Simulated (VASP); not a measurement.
A run of VASP 6.6.1 is set up as follows.

Contents of POSCAR:

```
Mg2C3
1.0
    2.3870223790     -2.3391739664      0.0813837711
    2.3870223790      2.3396497794     -0.0940721193
   -1.2253611782     -0.1821905958      4.8584158892
Mg C
2 3
Direct
    0.8082382625      0.8082382625      0.1984312469
    0.1917617375      0.1917617375      0.8015687531
    0.3041690745      0.3041690745      0.2614645499
    0.6958309255      0.6958309255      0.7385354501
    0.5000000000      0.5000000000      0.5000000000
```

Contents of INCAR.step1:

```
SYSTEM = Mg2C3
  PREC = Accurate
  ENCUT = 750
  ISMEAR = 0
  SIGMA = 0.05
  LREAL = .False.
  LASPH = .True.
  NELM = 120
  NBANDS = 24
  GGA = PE
  ALGO = Normal
  EDIFF = 1E-5
  LWAVE = .True.
  LCHARG = .False.
  GGA_COMPAT = .False.
```

File INCAR.step2:

```
SYSTEM = Mg2C3
  PREC = Accurate
  ENCUT = 750
  EDIFF = 1E-6
  ISMEAR = 0
  SIGMA = 0.05
  LREAL = .False.
  LASPH = .True.
  NELM = 120
  ALGO = Normal
  ISIF = 2
  LWAVE = .False.
  LCHARG = .False.
  METAGGA = R2SCAN
  LMIXTAU = .True.
  NBANDS = 24
  ISTART = 1
  GGA_COMPAT = .False.
```

Contents of KPOINTS:

```
Automatic mesh
0
Gamma
  8 8 6
  0 0 0
```

Potentials or basis: VASP PAW PBE potentials, release 64 (Mg_sv, C).

Command:

```bash
$ cat potpaw_PBE.64/Mg_sv/POTCAR potpaw_PBE.64/C/POTCAR > POTCAR
$ cp INCAR.step1 INCAR
$ mpirun -np 1 vasp_std > vasp.out
$ cp INCAR.step2 INCAR
$ mpirun -np 1 vasp_std > vasp.out
```

**Question.** Predict the band gap on the k mesh.

**Answer.** 1.72 eV (least direct gap 2.39 eV).

**Question.** Estimate the pressure.

**Answer.** -0.1 GPa.

**Question.** What does it give for the largest force?

**Answer.** 0.201 eV/Å.

Stress tensor (GPa, compression positive):
```
-0.46 -0.60 -0.07
-0.60  0.12  5.97
-0.07  5.97  0.03
```

Caveat: the cell differs from its parent crystal (strain -0.0750 x Voigt [0, 0, 0, 1, 0, 0]); the PAW data sets were made with another functional, which shifts forces and pressure a little. A k mesh can miss the band edges.

Cost: the r2SCAN single point behind this (5 atoms in its input) took 13 min of wall time on one MPI rank of AMD EPYC 9R45 (Zen 5). The host was shared, so the time is rough.
